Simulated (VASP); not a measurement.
CdH:

```
CELL_PARAMETERS angstrom
1.66744 0.96270 2.39556
-1.66744 0.96270 2.39556
0.00000 -1.92539 2.39556
ATOMIC_POSITIONS crystal
Cd 0.00000 0.00000 0.00000
H 0.50000 0.50000 0.50000
```

```yaml
Program: VASP 6.6.1
Task: relaxation of cell and atoms
Functional: PBE
Potentials_or_basis: VASP PAW PBE potentials, release 64 (Cd, H)
Cutoff: 600 eV
k_mesh: 6 × 6 × 6
Occupations: gaussian, width 0.1 eV
Spin: no spin polarisation
```

At the start: pressure 13.9 GPa; volume 11.54 Å³/atom.

Question: How do energy, volume and symmetry change on relaxing?

Answer: Over 14 steps the energy falls by 106.7 meV/atom and the volume is 13.83 Å³/atom (+19.9 %); space group R-3m (No. 166, to 0.1 Å) before and after.

Step by step:
| step | energy change (eV) | largest force (eV/Å) | pressure (GPa) | volume (Å³) |
| --- | --- | --- | --- | --- |
| 1 | 0.0000 | 0.0000 | 13.90 | 23.07 |
| 2 | -0.1638 | 0.0000 | 2.03 | 26.58 |
| 3 | -0.1708 | 0.0000 | -0.71 | 28.04 |
| 4 | -0.1714 | 0.0000 | -0.30 | 27.75 |
| 5 | -0.1714 | 0.0000 | -0.10 | 27.66 |
| 6 | -0.1747 | 0.0000 | -0.04 | 27.63 |
| 7 | -0.1911 | 0.0000 | 0.24 | 27.52 |
| 8 | -0.2114 | 0.0000 | 0.80 | 27.25 |
| 9 | -0.2117 | 0.0000 | 1.01 | 27.16 |
| 10 | -0.2119 | 0.0000 | 0.96 | 27.19 |
| 11 | -0.2107 | 0.0000 | -0.82 | 28.17 |
| 12 | -0.2131 | 0.0000 | 0.14 | 27.59 |
| 13 | -0.2131 | 0.0000 | 0.19 | 27.58 |
| 14 | -0.2133 | 0.0000 | 0.03 | 27.67 |

Final structure:
```cif
data_structure
_symmetry_space_group_name_H-M 'P 1'
_symmetry_Int_Tables_number 1
_cell_length_a 3.1476
_cell_length_b 3.1476
_cell_length_c 3.1476
_cell_angle_alpha 72.687
_cell_angle_beta 72.687
_cell_angle_gamma 72.687
_cell_volume 27.67
loop_
_atom_site_label
_atom_site_type_symbol
_atom_site_fract_x
_atom_site_fract_y
_atom_site_fract_z
_atom_site_occupancy
Cd1 Cd 0.00000 0.00000 0.00000 1
H1 H 0.50000 0.50000 0.50000 1
```

Caveat: the k points lie up to 0.36 Å⁻¹ apart in the final cell, too coarse for converged energies and pressures of a metal; the volume moved by over 15 % at a fixed basis, so the end points are rough; an odd number of electrons without spin polarisation forces a metal; a magnetic or distorted state may lie lower.

The PBE cell relaxation behind this (2 atoms in its input) took 37 s of wall time on one MPI rank of Intel Xeon 6975P-C (Granite Rapids). The command was `mpirun -np 1 vasp_std > vasp.out`. The host was shared with other jobs.
